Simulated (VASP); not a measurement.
## SnPO: single point with PBE+D3(BJ)

The system is SnPO.

```
Sn P O
1.0
     3.28743    0.00000    0.00000
    -1.64371    2.84700    0.00000
     0.00000    0.00000    5.69128
Sn P O
1 1 1
Cartesian
  1.6437 0.9490 4.8216
  0.0000 1.8980 2.9697
  0.0000 0.0000 0.1685
```

| Item | Value |
| --- | --- |
| Program | VASP 6.6.1 |
| Task | single point |
| Functional | PBE |
| Dispersion | D3(BJ) |
| Potentials or basis | VASP PAW PBE potentials, release 64 (Sn_d, P, O) |
| Cutoff | 520 eV |
| k mesh | 18 × 18 × 8 |
| Occupations | gaussian, width 0.1 eV |
| Spin | no spin polarisation |
| Dipole correction | no |
| Further INCAR settings | ALGO = Normal; EDIFF = 1e-06; NBANDS = 20 |

The pressure is 0.1 GPa. The largest force is 0.080 eV/Å, the band gap on the k mesh is zero (an odd number of electrons rules out a gap without spin polarisation) and the dispersion energy per atom is -0.278 eV.

Forces in eV/Å, atoms in the order of the input:
```
Sn   0.000  0.000 -0.080
P    0.000  0.000  0.022
O    0.000  0.000  0.058
```

Stress tensor (GPa, compression positive):
```
 0.13  0.00  0.00
 0.00  0.13  0.00
 0.00  0.00 -0.01
```

Levels at points of the mesh, in eV from the Fermi level:
| k point | band 10 | band 11 | band 12 | band 13 | band 14 | band 15 |
| --- | --- | --- | --- | --- | --- | --- |
| (0.00, 0.00, 0.00) | -3.72 | -1.98 | -0.65 | 1.86 | 1.86 | 6.06 |
| (0.50, 0.00, 0.00) | -4.62 | -4.16 | -1.86 | 0.28 | 1.05 | 4.04 |
| (0.00, 0.00, 0.50) | -3.71 | -3.62 | 1.01 | 1.90 | 1.90 | 5.47 |
| (0.50, 0.00, 0.50) | -4.59 | -3.41 | -1.54 | 0.15 | 0.43 | 4.16 |

Run time: 89 s on 1 thread of Intel(R) Xeon(R) 6975P-C (Granite Rapids), on a shared host, peak memory 0.4 GiB.

Caveat: spin-orbit coupling is left out, which moves the levels of the heavy elements; an odd number of electrons without spin polarisation forces a metal; a magnetic or distorted state may lie lower.
